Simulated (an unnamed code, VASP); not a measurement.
**Cr: VASP beside the unnamed code**

```
Cr
1.0
     2.36923    0.00000    0.00000
    -1.18462    2.05182    0.00000
     0.00000    0.00000    4.22628
Cr
2
Direct
  0.33333 0.66667 0.25000
  0.66667 0.33333 0.75000
```

Alike in both runs: task single point; functional LDA; k mesh 17 × 17 × 8; occupations fermi-dirac, width 0.1 eV; no spin polarisation.

```csv
,VASP,unnamed code
version,VASP 6.6.1,unnamed code
potentials or method,"VASP PAW LDA potentials, release 64 (Cr_pv), cutoff 520 eV","plane waves (420 eV) with PAW, scalar-relativistic"
valence electrons in the cell,24,28
```

VASP gave:

* pressure (GPa): 27.4
* traceless stress, the component that is largest in VASP (GPa): -1.83

Problem. Estimate the unnamed code's values.

Solution. Pressure (GPa): 27.1; traceless stress, the component that is largest in VASP (GPa): -1.68.

LDA's correlation is that of Perdew and Zunger in VASP and of Perdew and Wang (1992) in the unnamed code. VASP's potentials hold 24 valence electrons a cell and the unnamed code's 28, so a difference there can come from the potentials and not from the codes.
